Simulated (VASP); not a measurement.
# Ca8O7 (a cell with a defect): single point with PBE

The system is Ca8O7 (a cell with a defect).

```
CELL_PARAMETERS angstrom
0.00000 4.83092 -4.83092
4.83092 4.83092 0.00000
4.83092 0.00000 -4.83092
ATOMIC_POSITIONS crystal
Ca 0.52070 0.49648 0.97930
Ca 0.54119 0.99958 0.95881
Ca 0.01078 0.47530 0.01078
Ca 0.99823 0.01502 0.99824
Ca 0.50176 0.51149 0.50176
Ca 0.48922 0.99685 0.48922
Ca 0.97930 0.49648 0.52070
Ca 0.95881 0.99958 0.54119
O 0.25000 0.08877 0.25000
O 0.78220 0.73880 0.24474
O 0.71780 0.26574 0.25526
O 0.24474 0.73880 0.78220
O 0.25526 0.26574 0.71780
O 0.75000 0.73233 0.75000
O 0.75000 0.26236 0.75000
```

| Property | Result |
| --- | --- |
| Program | VASP 6.6.1 |
| Task | single point |
| Functional | PBE |
| Potentials or basis | VASP PAW PBE potentials, release 64 (Ca_sv, O) |
| Cutoff | 520 eV |
| k mesh | 4 × 4 × 4 |
| Occupations | gaussian, width 0.05 eV |
| Spin | no spin polarisation |

```json
{
 "Largest force": "1.143 eV/Å"
}
```

Forces on the atoms (eV/Å):
```
Ca  -0.034 -0.123  0.000
Ca  -0.042 -0.124  0.000
Ca  -0.029 -0.029 -0.068
Ca  -0.083 -0.083  0.135
Ca  -0.083 -0.083 -0.135
Ca  -0.029 -0.029  0.068
Ca  -0.123 -0.034  0.000
Ca  -0.124 -0.042  0.000
O    0.808  0.808  0.000
O   -0.003 -0.046  0.049
O   -0.046 -0.003 -0.049
O   -0.046 -0.003  0.049
O   -0.003 -0.046 -0.049
O   -0.049 -0.049  0.000
O   -0.114 -0.114  0.000
```

Levels at points of the mesh, in eV from the Fermi level:
```tsv
k point	band 56	band 57	band 58	band 59	band 60	band 61	band 62	band 63	band 64	band 65
(0.00, 0.00, 0.00)	-0.76	-0.55	-0.52	-0.38	-0.22	1.63	3.41	3.65	3.83	4.84
(0.50, 0.00, 0.00)	-0.89	-0.88	-0.80	-0.75	-0.53	2.37	3.77	4.14	4.26	4.80
(0.00, 0.50, 0.00)	-1.03	-0.87	-0.81	-0.73	-0.68	2.51	3.73	4.33	4.39	4.86
(0.50, 0.50, 0.00)	-0.88	-0.75	-0.67	-0.49	-0.42	2.39	3.95	4.19	4.39	4.56
(0.50, 0.00, 0.50)	-0.98	-0.84	-0.69	-0.48	-0.36	2.17	4.01	4.40	4.47	4.94
```

It took 20 min on 1 thread of Intel Xeon 8259CL (shared host), peak memory 0.5 GiB.

Caveat: the cell carries a net charge on a neutralising background, which shifts energy and pressure; the cell is charged against a uniform background, so pressure and absolute levels hang on convention.
